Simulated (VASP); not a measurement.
# Ga35N35F (a cell with a defect) in VASP: further runs, part 2 of 2

VASP 6.6.1. Earlier steps stand in the parts before.

### 3 Single point, PBE

Input file INCAR:

```
SYSTEM = Ga35N35F
PREC = Accurate ; ENCUT = 520
EDIFF = 1E-6 ; ISMEAR = 0
SIGMA = 0.01 ; LREAL = Auto
LASPH = .True. ; NELM = 120
ALGO = Normal ; ISIF = 2
LWAVE = .False. ; LCHARG = .False.
GGA = PE ; NBANDS = 360
NELECT = 636.0 ; GGA_COMPAT = .False.
ISYM = -1
```

Input file KPOINTS:

```
explicit points
1
Reciprocal
  0.25000000   0.25000000   0.25000000 1
```

Input file POSCAR:

```
Ga35N35F
1.0
    9.6558640382      0.0000000010      0.0000000000
   -4.8279320182      8.3622235510      0.0000000000
    0.0000000000      0.0000000000     10.4870679900
Ga N F
35 35 1
Direct
    0.2242477962      0.1110692399      0.2487039923
    0.1002018696      0.2008821966      0.5066024935
    0.2243423426      0.1111763399      0.7514978946
    0.1104689305      0.2207710308      0.9980842450
    0.2241292099      0.4449451950      0.2284489631
    0.1003454837      0.5671258799      0.5065926819
    0.2260986176      0.4463768996      0.7485728235
    0.1107420620      0.5569923749      0.9980967969
    0.2242320530      0.7794331428      0.2488946050
    0.1099464398      0.8888563148      0.5006661272
    0.2243866084      0.7799669270      0.7515659054
    0.1110482839      0.8892019600      1.0003735218
    0.5558434952      0.1105909692      0.2501539066
    0.4432914608      0.2243960195      0.5031724595
    0.5564625429      0.1115293220      0.7509637170
    0.4451523052      0.2221889016      0.9997202354
    0.5571335195      0.4435062295      0.2512271117
    0.5572727001      0.4452768458      0.7480377265
    0.4477903699      0.5569956486      0.9958982786
    0.5565231902      0.7781383181      0.2514491985
    0.4431839516      0.8868117164      0.5031711877
    0.5570109523      0.7781483838      0.7484309370
    0.4453850865      0.8898534552      1.0000059994
    0.8877966921      0.1099782476      0.2501881694
    0.7765202390      0.2222111233      0.5010633026
    0.8878803908      0.1109802851      0.7513166663
    0.7778804790      0.2225747715      1.0007484381
    0.8882323180      0.4440264068      0.2498477618
    0.7740249179      0.5569365989      0.5013308521
    0.8879308926      0.4433749255      0.7512479433
    0.7790775305      0.5567366112      1.0000531969
    0.8893311383      0.7777174601      0.2499536877
    0.7742728699      0.8856962707      0.5015398947
    0.8895737036      0.7781186400      0.7507782875
    0.7787539750      0.8895057411      1.0000912561
    0.2228122303      0.1119607061      0.4378092813
    0.1110791396      0.2209277648      0.1889825270
    0.2224470759      0.1112255409      0.9386790438
    0.1121679385      0.2232494042      0.6888763372
    0.1115868242      0.5562739362      0.1889483313
    0.2220754126      0.4445759369      0.9402001328
    0.1123101792      0.5556840315      0.6887392756
    0.2225608265      0.7784745336      0.4379180427
    0.1117942403      0.8890024600      0.1888983249
    0.2227167515      0.7787492160      0.9388496733
    0.1120703903      0.8893591252      0.6883836354
    0.5548101160      0.1112869250      0.4387442053
    0.4445789325      0.2211791331      0.1872690223
    0.5564127603      0.1117475319      0.9387443824
    0.4450543208      0.2218927157      0.6895820966
    0.5644422431      0.4325666973      0.4334120782
    0.4472341099      0.5561434066      0.1886608942
    0.5573769671      0.4440789196      0.9386137948
    0.4472022981      0.5570225659      0.7043162523
    0.5641388365      0.7995491133      0.4340430290
    0.4449816374      0.8889302119      0.1880228826
    0.5570783687      0.7799325284      0.9395388430
    0.4451524198      0.8897878518      0.6897669626
    0.8893853335      0.1130444082      0.4387734079
    0.7784533759      0.2222811877      0.1892213348
    0.8891165861      0.1117297929      0.9388109971
    0.7783993557      0.2224645306      0.6886615751
    0.8891789029      0.4442146865      0.4384004639
    0.7797192512      0.5564130320      0.1877019970
    0.8893662800      0.4446217149      0.9387306466
    0.7801473617      0.5563503421      0.6886980729
    0.8888085014      0.7783681331      0.4386435789
    0.7787407557      0.8887708074      0.1882350338
    0.8896797231      0.7785837816      0.9385819662
    0.7798530142      0.8902365281      0.6890248852
    0.1987859733      0.4332161589      0.4314770790
```

Potentials or basis: VASP PAW PBE potentials, release 64 (Ga_d, N, F).

On the command line:

```bash
$ cat potpaw_PBE.64/Ga_d/POTCAR potpaw_PBE.64/N/POTCAR potpaw_PBE.64/F/POTCAR > POTCAR
$ mpirun -np 1 vasp_std > vasp.out
```

OUTCAR:

```text
SYSTEM = Ga35N35F
   PREC = Accurate
   ENCUT = 520
   EDIFF = 1E-6
   ISMEAR = 0
   LREAL = Auto
   LASPH = .True.
   NELM = 120
   ISIF = 2
   GGA = PE
   NELECT = 636.0
   ISYM = -1

 ion  position               nearest neighbor table
   1  0.224  0.111  0.249-  48 1.95  44 1.96  37 1.97  36 1.98
   2  0.100  0.201  0.507-  59 1.91  36 1.92  39 1.92  71 2.10
   3  0.224  0.111  0.751-  50 1.96  38 1.96  46 1.97  39 1.99
   4  0.110  0.221  0.998-  61 1.95  38 1.95  41 1.97  37 2.00
   5  0.224  0.445  0.228-  52 1.91  40 1.92  37 1.92  71 2.14
   6  0.100  0.567  0.507-  63 1.91  43 1.92  42 1.92  71 2.10
[... 42 lines left out ...]
  49  0.556  0.112  0.939-  16 1.96  27 1.96  23 1.96  15 1.97
  50  0.445  0.222  0.690-  14 1.96   3 1.96  15 1.96  18 1.97
  51  0.564  0.433  0.433-  14 1.90  29 1.90  17 1.92
  52  0.447  0.556  0.189-   5 1.91  20 1.97  17 1.97  19 2.02
  53  0.557  0.444  0.939-  19 1.96  31 1.96  16 1.96  18 2.00
  54  0.447  0.557  0.704-  22 1.91   7 1.91  18 1.91
  55  0.564  0.800  0.434-  21 1.89  33 1.90  20 1.92
  56  0.445  0.889  0.188-   9 1.95  13 1.96  23 1.97  20 1.97
  57  0.557  0.780  0.940-  19 1.96  23 1.96  35 1.96  22 2.00
  58  0.445  0.890  0.690-  11 1.96  21 1.96  15 1.96  22 1.97
  59  0.889  0.113  0.439-   2 1.91  25 1.97  24 1.98  33 2.01
  60  0.778  0.222  0.189-  28 1.96  24 1.96  13 1.97  27 1.98
  61  0.889  0.112  0.939-   4 1.95  35 1.97  26 1.97  27 1.97
  62  0.778  0.222  0.689-  30 1.96  26 1.96  25 1.97  15 1.97
  63  0.889  0.444  0.438-   6 1.91  25 1.97  28 1.98  29 2.02
  64  0.780  0.556  0.188-  28 1.96  32 1.96  31 1.97  17 1.98
  65  0.889  0.445  0.939-   8 1.95  30 1.97  27 1.97  31 1.97
  66  0.780  0.556  0.689-  30 1.96  18 1.96  34 1.97  29 1.97
  67  0.889  0.778  0.439-  10 1.96  29 1.97  33 1.97  32 1.98
  68  0.779  0.889  0.188-  24 1.96  32 1.96  20 1.97  35 1.97
  69  0.890  0.779  0.939-  12 1.96  31 1.96  35 1.96  34 1.97
  70  0.780  0.890  0.689-  26 1.96  22 1.96  34 1.96  33 1.97
  71  0.199  0.433  0.431-   2 2.10   6 2.10   5 2.14

IMPORTANT INFORMATION: All symmetrisations will be switched off!
NOSYMM: (Re-)initialisation of all symmetry stuff for point group C_1.

----------------------------------------------------------------------------------------

                                     Primitive cell

  volume of cell :     846.7730

  direct lattice vectors                    reciprocal lattice vectors
     9.655864038  0.000000001  0.000000000     0.103564010  0.059792709  0.000000000
    -4.827932018  8.362223551  0.000000000    -0.000000000  0.119585418  0.000000000
     0.000000000  0.000000000 10.487067990     0.000000000  0.000000000  0.095355537

  length of vectors
     9.655864038  9.655864036 10.487067990     0.119585418  0.119585418  0.095355537

  position of ions in fractional coordinates (direct lattice)
     0.224247796  0.111069240  0.248703992
     0.100201870  0.200882197  0.506602493
     0.224342343  0.111176340  0.751497895
     0.110468930  0.220771031  0.998084245
     0.224129210  0.444945195  0.228448963
     0.100345484  0.567125880  0.506592682
[... 63 lines left out ...]
     0.779853014  0.890236528  0.689024885
     0.198785973  0.433216159  0.431477079

  ion indices of the primitive-cell ions
   primitive index   ion index
                 1           1
                 2           2
                 3           3
                 4           4
                 5           5
                 6           6
[... 63 lines left out ...]
                70          70
                71          71

----------------------------------------------------------------------------------------

 KPOINTS: explicit points

Read explicit list of k-points.

 Found      1 k-points:

 Following reciprocal coordinates:
            Coordinates               Weight
  0.250000  0.250000  0.250000      1.000000
   k-points           NKPTS =      1   k-points in BZ     NKDIM =      1   number of bands    NBANDS=    360
   number of dos      NEDOS =    301   number of ions     NIONS =     71
   total plane-waves  NPLWV = 414720
   dimension x,y,z NGX =    72 NGY =   72 NGZ =   80
   dimension x,y,z NGXF=   144 NGYF=  144 NGZF=  160
   ions per type =              35  35   1
   NGX,Y,Z   is equivalent  to a cutoff of  12.40, 12.40, 12.68 a.u.
   NGXF,Y,Z  is equivalent  to a cutoff of  24.79, 24.79, 25.36 a.u.
 SYSTEM =  Ga35N35F
   PREC   = accura    normal or accurate (medium, high low for compatibility)
   ISTART =      0    job   : 0-new  1-cont  2-samecut
   ICHARG =      2    charge: 1-file 2-atom 10-const
   ISPIN  =      1    spin polarized calculation?
   LNONCOLLINEAR =      F non collinear calculations
   LSORBIT =      F    spin-orbit coupling
   LASPH  =      T    aspherical Exc in radial PAW
   ENCUT  =  520.0 eV  38.22 Ry    6.18 a.u.  17.95 17.95 19.50*2*pi/ulx,y,z
   NELM   =    120;   NELMIN=  2; NELMDL= -5     # of ELM steps
   EDIFF  = 0.1E-05   stopping-criterion for ELM
   LREAL  =      T    real-space projection
   EDIFFG = 0.1E-04   stopping-criterion for IOM
   NSW    =      0    number of steps for IOM
   IBRION =     -1    ionic relax: 0-MD 1-quasi-New 2-CG
   NFREE  =      0    steps in history (QN), initial steepest desc. (CG)
   ISIF   =      2    stress and relaxation
   ISYM   =     -1    0-nonsym 1-usesym 2-fastsym
   POTIM  = 0.5000    time-step for ionic-motion
   TEBEG  =    0.0;   TEEND  =   0.0 temperature during run
   PSTRESS=    0.0 pullay stress
   NELECT =     636.0000    total number of electrons
   NUPDOWN=      -1.0000    fix difference up-down
   EMIN   =  10.00;   EMAX   =-10.00  energy-range for DOS
   EFERMI =   0.00;   METHOD = LEGACY
   ISMEAR =     0;   SIGMA  =   0.01  broadening in eV -4-tet -1-fermi 0-gaus
   EFERMI_NEDOS =   21; number of points for ismear=-14 and -15
   IALGO  =     38    algorithm
   IMIX   =      4    mixing-type and parameters
     AMIX     =   0.40;   BMIX     =  1.00
     AMIX_MAG =   1.60;   BMIX_MAG =  1.00
  volume/ion in A,a.u.               =      11.93        80.48
  Fermi-wavevector in a.u.,A,eV,Ry     =   1.488121  2.812141 30.130152  2.214504
  Thomas-Fermi vector in A             =   2.601196
   LORBIT       =      0    0 simple, 1 ext, 2 COOP (PROOUT), +10 PAW based schemes
   GGA     = PE    functional components
   LHFCALC =     F    Hartree Fock is set to
   AEXX    =    0.0000 exact exchange contribution
   IVDW    =     0    specifies the selected vdW correction
   LEPSILON=     F    determine dielectric tensor
   LRPA    =     F    only Hartree local field effects (RPA)
 non-spin polarized calculation
 Gauss-broadening in eV      SIGMA  =   0.01
  energy-cutoff  :      520.00
  volume of cell :      846.77
 maximum number of plane-waves:     22813
 NGX is ok and might be reduce to    72
   NGX = 35   NGY = 35   NGZ = 39

 number of electron     635.9999743 magnetization

 Free energy of the ion-electron system (eV)
  ---------------------------------------------------
  ext. energy  EPLUGINS =         0.00000000
  ---------------------------------------------------
  free energy    TOTEN  =      -432.89229373 eV

  energy without entropy =     -432.89229373  energy(sigma->0) =     -432.89229373

 E-fermi :   4.7793     XC(G=0): -11.3623

 val. band max:        4.7235214695   @ k =   0.2500   0.2500   0.2500
 cond. band min:       4.8756109792   @ k =   0.2500   0.2500   0.2500
 fundamental gap:      0.1520895097
 Fermi energy:         4.7792914466

 k-point     1 :       0.2500    0.2500    0.2500
  band No.  band energies     occupation
      1     -19.4030      2.00000
      2     -10.8225      2.00000
      3     -10.6666      2.00000
      4     -10.6139      2.00000
      5     -10.5734      2.00000
      6     -10.4664      2.00000
[... 322 lines left out ...]
    329       9.7019      0.00000
    330       9.7834      0.00000
 [bands above 330 left out]

------------------------ aborting loop because EDIFF is reached ----------------------------------------

  FORCE on cell =-STRESS in cart. coord.  units (eV):
  Direction    XX          YY          ZZ          XY          YZ          ZX
  --------------------------------------------------------------------------------------
  -------------------------------------------------------------------------------------
  Total       -3.9754355     -9.1145604     -4.2542524     -1.9574611      0.8415319     -0.0771201
  in kB       -7.5219129    -17.2456398     -8.0494617     -3.7037079      1.5922606     -0.1459187
  external PRESSURE =     -10.9390048 kB  Pullay stress =       0.0000000 kB

 VOLUME and BASIS-vectors are now :
 -----------------------------------------------------------------------------
  energy-cutoff  :      520.00
  volume of cell :      846.77
      direct lattice vectors                 reciprocal lattice vectors
     9.655864038  0.000000001  0.000000000     0.103564010  0.059792709  0.000000000
    -4.827932018  8.362223551  0.000000000    -0.000000000  0.119585418  0.000000000
     0.000000000  0.000000000 10.487067990     0.000000000  0.000000000  0.095355537

 POSITION                                       TOTAL-FORCE (eV/Angst)
 -----------------------------------------------------------------------------------
      1.62907      0.92879      2.60818        -0.004477     -0.013631      0.013941
     -0.00231      1.67982      5.31277         0.027925     -0.027824      0.006602
      1.62947      0.92968      7.88101         0.001504     -0.001638      0.012046
      0.00081      1.84614     10.46698         0.000645      0.000243     -0.014364
      0.01600      3.72073      2.39576        -0.007963     -0.004286     -0.036898
     -1.76912      4.74243      5.31267        -0.017867      0.023548      0.024087
[... 63 lines left out ...]
      3.23215      7.44436      7.22585        -0.003805      0.002780      0.000506
     -0.17209      3.62265      4.52493         0.030055      0.013142      0.008109
 -----------------------------------------------------------------------------------
    total drift:                               -0.010294     -0.005472     -0.031941

  FREE ENERGIE OF THE ION-ELECTRON SYSTEM (eV)
  ---------------------------------------------------
  free  energy   TOTEN  =      -432.8922937258 eV

  energy  without entropy=     -432.8922937258  energy(sigma->0) =     -432.89229373
```

Wall time 29 min (1 thread of Intel Xeon Platinum 8259CL at 2.50GHz (Skylake/Cascade Lake), shared host); peak memory 0.94 GiB.

What came out:

```yaml
Free_energy: -432.8923 eV
Largest_force: 0.041 eV/Å
```

Forces in eV/Å, atoms in the order of the input:
```
Ga  -0.004 -0.014  0.014
Ga   0.028 -0.028  0.007
Ga   0.002 -0.002  0.012
Ga   0.001  0.000 -0.014
Ga  -0.008 -0.004 -0.037
Ga  -0.018  0.024  0.024
Ga   0.005  0.004 -0.011
Ga  -0.002  0.000 -0.012
Ga  -0.021  0.004 -0.001
Ga  -0.004  0.005 -0.008
Ga  -0.006 -0.001  0.013
Ga   0.001  0.002  0.004
Ga  -0.001  0.010  0.001
Ga  -0.005 -0.005 -0.003
Ga   0.008  0.012  0.003
Ga  -0.003  0.006 -0.001
Ga   0.005  0.004 -0.012
Ga   0.016  0.000 -0.001
Ga   0.000  0.006 -0.002
Ga   0.004 -0.002  0.011
Ga  -0.008  0.004 -0.001
Ga   0.011  0.006  0.006
Ga   0.000  0.001 -0.007
Ga  -0.014 -0.007 -0.003
Ga  -0.007  0.004 -0.003
Ga   0.007  0.011  0.003
Ga  -0.001  0.001 -0.002
Ga  -0.022 -0.010  0.002
Ga  -0.003  0.000  0.000
Ga   0.003  0.009  0.001
Ga  -0.008 -0.002  0.004
Ga  -0.004 -0.005 -0.005
Ga  -0.004 -0.008 -0.011
Ga   0.006 -0.006 -0.006
Ga  -0.005  0.001 -0.002
N   -0.006  0.018  0.004
N    0.000  0.012  0.014
N   -0.001 -0.001  0.002
N    0.001  0.004  0.008
N    0.013 -0.004  0.017
N   -0.009 -0.005 -0.001
N    0.004  0.000 -0.003
N    0.016 -0.002  0.000
N    0.000 -0.007  0.000
N    0.002 -0.002  0.002
N    0.005 -0.001  0.001
N    0.007  0.008 -0.004
N   -0.002 -0.006  0.002
N   -0.007 -0.003 -0.004
N   -0.006 -0.003  0.002
N    0.026 -0.031  0.007
N   -0.002 -0.004  0.012
N   -0.008  0.002  0.000
N   -0.020  0.002  0.000
N    0.012  0.006 -0.007
N    0.005 -0.006  0.006
N   -0.003 -0.003  0.000
N   -0.001 -0.001 -0.003
N    0.004  0.008 -0.006
N    0.001 -0.002 -0.003
N   -0.004 -0.009 -0.002
N   -0.007 -0.004  0.002
N    0.010 -0.008 -0.012
N    0.010  0.001 -0.002
N   -0.005  0.001  0.000
N    0.000  0.002 -0.003
N    0.001  0.002  0.005
N   -0.004  0.000  0.003
N   -0.001  0.000 -0.008
N   -0.004  0.003  0.001
F    0.030  0.013  0.008
```

Levels at points of the mesh, in eV from the Fermi level:
```csv
k point,band 315,band 316,band 317,band 318,band 319,band 320,band 321,band 322
"(0.25, 0.25, 0.25)",-0.60,-0.44,-0.40,-0.06,0.10,3.04,3.72,3.91
```

Caveat: the cell carries a net charge on a neutralising background, which shifts energy and pressure; the cell is charged against a uniform background, so pressure and absolute levels hang on convention.
